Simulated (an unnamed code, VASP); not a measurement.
**Two plane-wave programs on Te2Mo**

Contents of INCAR:

```
SYSTEM = Te2Mo
PREC     = Accurate       ! precision mode
ENCUT    = 520            ! plane-wave cutoff, eV
EDIFF    = 1E-6           ! SCF threshold, eV
ISMEAR   = 0              ! smearing method
SIGMA    = 0.05           ! smearing width, eV
LREAL    = .False.        ! projectors in reciprocal space
LASPH    = .True.         ! aspherical terms in the spheres
NELM     = 100            ! most SCF steps
ALGO     = Normal         ! electronic algorithm
ISIF     = 2              ! what is computed and relaxed
LWAVE    = .False.        ! write WAVECAR
LCHARG   = .False.        ! write CHGCAR
GGA      = PE             ! functional
NBANDS   = 20             ! bands
```

File KPOINTS:

```
regular mesh
0
Gamma
  12 12 2
  0 0 0
```

POSCAR

```
Te2Mo
1.0
    3.5748048849      0.0000000000      0.0000000000
   -1.7874024425      3.0958718439      0.0000000000
    0.0000000000      0.0000000000     18.7105287674
Te Mo
2 1
Direct
    0.3333333333      0.6666666667      0.8967969900
    0.3333333333      0.6666666667      0.1032030100
    0.0000000000      0.0000000000      0.0000000000
```

Input for the unnamed code:

```yaml
crystal:
  lattice:
    - [3.5748048849, 0.0, 0.0]
    - [-1.7874024425, 3.0958718439, 0.0]
    - [0.0, 0.0, 18.7105287674]
  atoms:
    - { symbol: Te, position: [0.3333333333, 0.6666666667, 0.89679699] }
    - { symbol: Te, position: [0.3333333333, 0.6666666667, 0.10320301] }
    - { symbol: Mo, position: [0.0, 0.0, 0.0] }
basis:
  ecutwfc: 420
kpoints:
  mp_grid: { grid: [12, 12, 2] }
hamiltonian:
  xc: pbe
  pseudopotentials: { kind: paw, paw: { folder: soft_1 } }
scf:
  occupations: { method: gaussian, width: 0.05 }
output:
  forces: true
  stress: true
  eigenvalues: true
```

Alike in both runs: task single point; functional PBE; k mesh 12 × 12 × 2; occupations gaussian, width 0.05 eV; no spin polarisation.

```csv
,VASP,unnamed code
version,VASP 6.6.1,unnamed code
potentials or method,"VASP PAW PBE potentials, release 64 (Te, Mo_sv)","scalar-relativistic, plane waves, PAW"
plane-wave cutoff (eV),520,420
valence electrons in the cell,26,46
```

VASP gave:

- gap on the k mesh at the Fermi level (eV): 0.99
- least direct gap on the mesh (eV): 1.13
- rms of the force components (eV/Å): 0.677

Estimate the unnamed code's values.

gap on the k mesh at the Fermi level (eV): 0.98; least direct gap on the mesh (eV): 1.13; rms of the force components (eV/Å): 0.681.

Atom by atom the forces differ by 0.004 eV/Å (rms over components). VASP's potentials hold 26 valence electrons a cell and the unnamed code's 46, so a difference there can come from the potentials and not from the codes.

Neither program's run includes spin-orbit coupling.

Cost of the runs:

- unnamed code: 31 s of wall time on 1 thread of an Arm Neoverse N1, started by `dft run input.yaml --threads 1 --pin off --max-ram 2048MiB --backend cpu --events-out ev --progress --plain --runs-dir out`.

Each run was timed once on a shared host, so it is rough. A time includes anything else that the run computed. The unnamed code was a development build.
